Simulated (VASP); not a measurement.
# NaF (P1) in VASP: further runs, part 2 of 2

VASP 6.6.1.

## (3) Single point, PBE+D3(BJ)

This run uses another cell than the first one, of 12.55 Å³/atom.

Input file INCAR:

```
SYSTEM = NaF
PREC = Accurate
ENCUT = 600
EDIFF = 1E-6
ISMEAR = 0
SIGMA = 0.01
LREAL = .FALSE.
LASPH = .TRUE.
NELM = 120
ALGO = Normal
ISIF = 2
LWAVE = .FALSE.
LCHARG = .TRUE.
GGA = PE
IVDW = 12
LELF = .TRUE.
LVHAR = .TRUE.
NBANDS = 14
GGA_COMPAT = .FALSE.
```

Input file KPOINTS:

```
regular mesh
0
G
  5 5 5
  0 0 0
```

Input file POSCAR:

```
NaF
1.0
    0.0000000000      2.3238602401      2.3238602401
    2.3238602401      0.0000000000      2.3238602401
    2.3238602401      2.3238602401      0.0000000000
Na F
1 1
Direct
    0.9825100000      0.9496500000      0.0418700000
    0.4716100000      0.5289700000      0.4931600000
```

Potentials or basis: VASP PAW PBE potentials, release 64 (Na_pv, F).

Run with:

```sh
> cat potpaw_PBE.64/Na_pv/POTCAR potpaw_PBE.64/F/POTCAR > POTCAR
> mpirun -np 1 vasp_std > vasp.out
```

OUTCAR:

```text
SYSTEM = NaF
   PREC = Accurate
   ENCUT = 600
   EDIFF = 1E-6
   ISMEAR = 0
   LREAL = .FALSE.
   LASPH = .TRUE.
   NELM = 120
   ISIF = 2
   GGA = PE
   IVDW = 12
 IVDW          = 12

 ion  position               nearest neighbor table
   1  0.983  0.950  0.042-   2 2.17   2 2.19   2 2.26
   2  0.472  0.529  0.493-   1 2.17   1 2.19   1 2.26

  LATTYP: Found a face centered cubic cell.
 ALAT       =     4.6477204802

  Lattice vectors:

 A1 = (   0.0000000000,   2.3238602401,   2.3238602401)
 A2 = (   2.3238602401,   0.0000000000,   2.3238602401)
 A3 = (   2.3238602401,   2.3238602401,   0.0000000000)

Analysis of symmetry for initial positions (statically):
=====================================================================
 Subroutine PRICEL returns:
 Original cell was already a primitive cell.

 Routine SETGRP: Setting up the symmetry group for a
 face centered cubic supercell.

 Subroutine GETGRP returns: Found  1 space group operations
 (whereof  1 operations were pure point group operations)
 out of a pool of 48 trial point group operations.

The static configuration has the point symmetry C_1 .

Analysis of symmetry for dynamics (positions and initial velocities):
=====================================================================
 Subroutine PRICEL returns:
 Original cell was already a primitive cell.

 Routine SETGRP: Setting up the symmetry group for a
 face centered cubic supercell.

 Subroutine GETGRP returns: Found  1 space group operations
 (whereof  1 operations were pure point group operations)
 out of a pool of 48 trial point group operations.

The dynamic configuration has the point symmetry C_1 .

 Subroutine INISYM returns: Found  1 space group operations
 (whereof  1 operations are pure point group operations),
 and found     1 'primitive' translations

----------------------------------------------------------------------------------------

                                     Primitive cell

  volume of cell :      25.0992

  direct lattice vectors                    reciprocal lattice vectors
[... 120 lines left out ...]
  energy-cutoff  :      600.00
  volume of cell :       25.10
 maximum number of plane-waves:       869
 NGX is ok and might be reduce to    28

 number of electron      14.0000002 magnetization

 Free energy of the ion-electron system (eV)
  ---------------------------------------------------
  ext. energy  EPLUGINS =         0.00000000
  ---------------------------------------------------
  free energy    TOTEN  =        -8.50736923 eV

  energy without entropy =       -8.50736923  energy(sigma->0) =       -8.50736923

 E-fermi :  -1.9957     XC(G=0):  -9.0990

 val. band max:       -2.1341809993   @ k =   0.0000   0.0000   0.0000
 cond. band min:       4.1137451630   @ k =   0.0000   0.0000   0.0000
 fundamental gap:      6.2479261623
 Fermi energy:        -1.9956888544

 k-point     1 :       0.0000    0.0000    0.0000
  band No.  band energies     occupation
      1     -21.4085      2.00000
      2     -21.0620      2.00000
      3     -21.0602      2.00000
      4     -20.9521      2.00000
      5      -2.1522      2.00000
      6      -2.1472      2.00000
      7      -2.1342      2.00000
      8       4.1137      0.00000
      9      16.8015      0.00000
     10      16.8804      0.00000
     11      17.0096      0.00000
     12      19.5636      0.00000
     13      21.8153      0.00000
     14      21.8192      0.00000
[... 377 lines left out ...]
      1     -21.7689      2.00000
      2     -21.1015      2.00000
      3     -21.0937      2.00000
      4     -20.4593      2.00000
      5      -3.3007      2.00000
      6      -2.4975      2.00000
      7      -2.3956      2.00000
      8       7.8183      0.00000
      9      11.7271      0.00000
     10      15.4910      0.00000
     11      17.5425      0.00000
     12      18.2340      0.00000
     13      23.0160      0.00000
     14      24.6491      0.00000

 [... further k-points ...]

------------------------ aborting loop because EDIFF is reached ----------------------------------------

 Edisp (eV)   -0.34415

 E8    (eV) :    -0.1485

  FORCE on cell =-STRESS in cart. coord.  units (eV):
  Direction    XX          YY          ZZ          XY          YZ          ZX
  --------------------------------------------------------------------------------------
  -------------------------------------------------------------------------------------
  Total      -0.10420     0.14870     0.26295     0.04010     0.09908    -0.04763
  in kB      -6.65118     9.49196    16.78496     2.55952     6.32483    -3.04033
  external pressure =        6.54 kB  Pullay stress =        0.00 kB

 VOLUME and BASIS-vectors are now :
 -----------------------------------------------------------------------------
  energy-cutoff  :      600.00
  volume of cell :       25.10
      direct lattice vectors                 reciprocal lattice vectors
     0.000000000  2.323860240  2.323860240    -0.215159239  0.215159239  0.215159239
     2.323860240  0.000000000  2.323860240     0.215159239 -0.215159239  0.215159239
     2.323860240  2.323860240  0.000000000     0.215159239  0.215159239 -0.215159239

 POSITION                                       TOTAL-FORCE (eV/Angst)
 -----------------------------------------------------------------------------------
      2.30415      2.38052      4.49007         0.146516     -0.327694      0.398299
      2.37529      2.24199      2.32521        -0.146516      0.327694     -0.398299
 -----------------------------------------------------------------------------------
    total drift:                               -0.000553     -0.000080     -0.000160

  FREE ENERGIE OF THE ION-ELECTRON SYSTEM (eV)
  ---------------------------------------------------
  free  energy   TOTEN  =        -8.8515170918 eV

  energy  without entropy=       -8.8515170918  energy(sigma->0) =       -8.85151709
```

OSZICAR:

```text
N       E                     dE             d eps       ncg     rms          rms(c)
DAV:   1     0.108630232201E+03    0.10863E+03   -0.75487E+03  1770   0.139E+03
DAV:   2    -0.350455999982E+01   -0.11213E+03   -0.10427E+03  1902   0.349E+02
DAV:   3    -0.937784829448E+01   -0.58733E+01   -0.58598E+01  2268   0.723E+01
DAV:   4    -0.942613624854E+01   -0.48288E-01   -0.48286E-01  1932   0.694E+00
DAV:   5    -0.942661513430E+01   -0.47889E-03   -0.47888E-03  2346   0.701E-01    0.549E+00
DAV:   6    -0.851620415960E+01    0.91041E+00   -0.31881E+00  2144   0.153E+01    0.184E+00
DAV:   7    -0.850553520944E+01    0.10669E-01   -0.32927E-02  1908   0.212E+00    0.107E+00
DAV:   8    -0.850678447194E+01   -0.12493E-02   -0.30333E-02  1860   0.341E+00    0.157E-01
DAV:   9    -0.850732580160E+01   -0.54133E-03   -0.39887E-03  2348   0.583E-01    0.949E-02
DAV:  10    -0.850737074883E+01   -0.44947E-04   -0.51416E-04  1980   0.278E-01    0.238E-02
DAV:  11    -0.850736867049E+01    0.20783E-05   -0.26035E-05  2142   0.616E-02    0.281E-03
DAV:  12    -0.850736923362E+01   -0.56313E-06   -0.13366E-06  1992   0.118E-02
   1 F= -.88515171E+01 E0= -.88515171E+01  d E =-.227254E-87
```

Run time: 20 s. Hardware: 1 thread of AMD EPYC 7R13 (Zen 3), shared host; peak memory 0.14 GiB.

Results:

| Property | Result |
| --- | --- |
| Free energy | -8.8515 eV |
| Pressure | 0.7 GPa |
| Largest force | 0.536 eV/Å |
| Band gap on the k mesh | 6.25 eV |
| Dispersion energy per atom | -0.172 eV |

Forces in eV/Å, atoms in the order of the input:
```
Na   0.147 -0.328  0.398
F   -0.147  0.328 -0.398
```

Levels at points of the mesh, in eV from the valence-band top:
```tsv
k point	band 3	band 4	band 5	band 6	band 7	band 8	band 9	band 10	band 11	band 12
(0.00, 0.00, 0.00)	-18.93	-18.82	-0.02	-0.01	0.00	6.25	18.94	19.01	19.14	21.70
```

Caveat: the k points lie up to 0.47 Å⁻¹ apart. Expect the measured gap to be larger: semilocal functionals such as PBE lack the derivative discontinuity.

## (4) Single point, PBE+D3(BJ)

This run uses another cell than the first one, of 12.42 Å³/atom.

Input file INCAR:

```
PREC = Accurate
ENCUT = 600
EDIFF = 1E-6
ISMEAR = 0
SIGMA = 0.01
LREAL = F
LASPH = T
NELM = 120
ALGO = Normal
ISIF = 2
LWAVE = F
LCHARG = F
GGA = PE
IVDW = 12
NBANDS = 14
GGA_COMPAT = F
```

Input file KPOINTS:

```
Automatic mesh
0
Gamma
  5 5 5
```

Input file POSCAR:

```
NaF
1.0
    0.0000000000      2.3161268709      2.3161268709
    2.3161268709      0.0000000000      2.3161268709
    2.3161268709      2.3161268709      0.0000000000
Na F
1 1
Direct
    0.9825100000      0.9496500000      0.0418700000
    0.4716100000      0.5289700000      0.4931600000
```

Potentials or basis: VASP PAW PBE potentials, release 64 (Na_pv, F).

Run with:

```sh
> cat potpaw_PBE.64/Na_pv/POTCAR potpaw_PBE.64/F/POTCAR > POTCAR
> mpirun -np 1 vasp_std > vasp.out
```

OUTCAR:

```text
PREC = Accurate
   ENCUT = 600
   EDIFF = 1E-6
   ISMEAR = 0
   LREAL = F
   LASPH = T
   NELM = 120
   ISIF = 2
   GGA = PE
   IVDW = 12
 IVDW          = 12

 ion  position               nearest neighbor table
   1  0.983  0.950  0.042-   2 2.16   2 2.18   2 2.26
   2  0.472  0.529  0.493-   1 2.16   1 2.18   1 2.26

  LATTYP: Found a face centered cubic cell.
 ALAT       =     4.6322537418

  Lattice vectors:

 A1 = (   0.0000000000,   2.3161268709,   2.3161268709)
[... 596 lines left out ...]

 Edisp (eV)   -0.34771

 E8    (eV) :    -0.1501

  FORCE on cell =-STRESS in cart. coord.  units (eV):
  Direction    XX          YY          ZZ          XY          YZ          ZX
  --------------------------------------------------------------------------------------
  -------------------------------------------------------------------------------------
  Total      -0.02817     0.23208     0.34960     0.04217     0.10412    -0.05015
  in kB      -1.81648    14.96312    22.54078     2.71918     6.71298    -3.23322
  external pressure =       11.90 kB  Pullay stress =        0.00 kB

 VOLUME and BASIS-vectors are now :
 -----------------------------------------------------------------------------
  energy-cutoff  :      600.00
  volume of cell :       24.85
      direct lattice vectors                 reciprocal lattice vectors
     0.000000000  2.316126871  2.316126871    -0.215877639  0.215877639  0.215877639
     2.316126871  0.000000000  2.316126871     0.215877639 -0.215877639  0.215877639
     2.316126871  2.316126871  0.000000000     0.215877639  0.215877639 -0.215877639

 POSITION                                       TOTAL-FORCE (eV/Angst)
 -----------------------------------------------------------------------------------
      2.29649      2.37259      4.47513         0.153108     -0.341871      0.415205
      2.36738      2.23453      2.31747        -0.153108      0.341871     -0.415205
 -----------------------------------------------------------------------------------
    total drift:                               -0.000397     -0.000029     -0.000188

  FREE ENERGIE OF THE ION-ELECTRON SYSTEM (eV)
  ---------------------------------------------------
  free  energy   TOTEN  =        -8.8496541264 eV

  energy  without entropy=       -8.8496541264  energy(sigma->0) =       -8.84965413
```

stdout:

```text
POSCAR found type information on POSCAR NaF
 POSCAR found :  2 types and       2 ions
 scaLAPACK will be used
 LDA part: xc-table for (Slater+PW92), standard interpolation
 POSCAR, INCAR and KPOINTS ok, starting setup
 FFT: planning ... GRIDC
 FFT: planning ... GRID_SOFT
 FFT: planning ... GRID
 WAVECAR not read
 entering main loop
```

Wall time 19 s (1 thread of AMD EPYC 7R13 (Zen 3), shared host); peak memory 0.14 GiB.

Results:

| Quantity | Value |
| --- | --- |
| Free energy | -8.8497 eV |
| Pressure | 1.2 GPa |
| Largest force | 0.559 eV/Å |
| Band gap on the k mesh | 6.30 eV |
| Dispersion energy per atom | -0.174 eV |

Forces in eV/Å, atoms in the order of the input:
```
Na   0.153 -0.342  0.415
F   -0.153  0.342 -0.415
```

Levels at points of the mesh, in eV from the valence-band top:
```
           k point  band 5  band 6  band 7  band 8  band 9  band 10
(0.00, 0.00, 0.00)   -0.02   -0.01    0.00    6.30   19.01    19.09
```

Caveat: the k points lie up to 0.47 Å⁻¹ apart. As with any semilocal functional, this PBE gap is likely too small.

## (5) Summary

```tsv
cell	gap on the mesh (eV)	pressure (GPa)	largest force (eV/Å)
a = 3.281 Å, angles 60.0°, 2 atoms, atomic positions A	6.28	0.8	0.52
a = 3.286 Å, angles 60.0°, 2 atoms, atomic positions B	6.25	0.7	0.54
a = 3.275 Å, angles 60.0°, 2 atoms, atomic positions B	6.30	1.2	0.56
```

Alike in all rows: task single point; level PBE+D3(BJ); potentials or basis VASP PAW PBE potentials, release 64 (Na_pv, F); no spin polarisation; k mesh 5 × 5 × 5; cutoff (eV) 600; smearing gaussian 0.01 eV.

Caveats: all runs use coarse meshes.

Absolute energies hang on the potentials; compare differences alone.
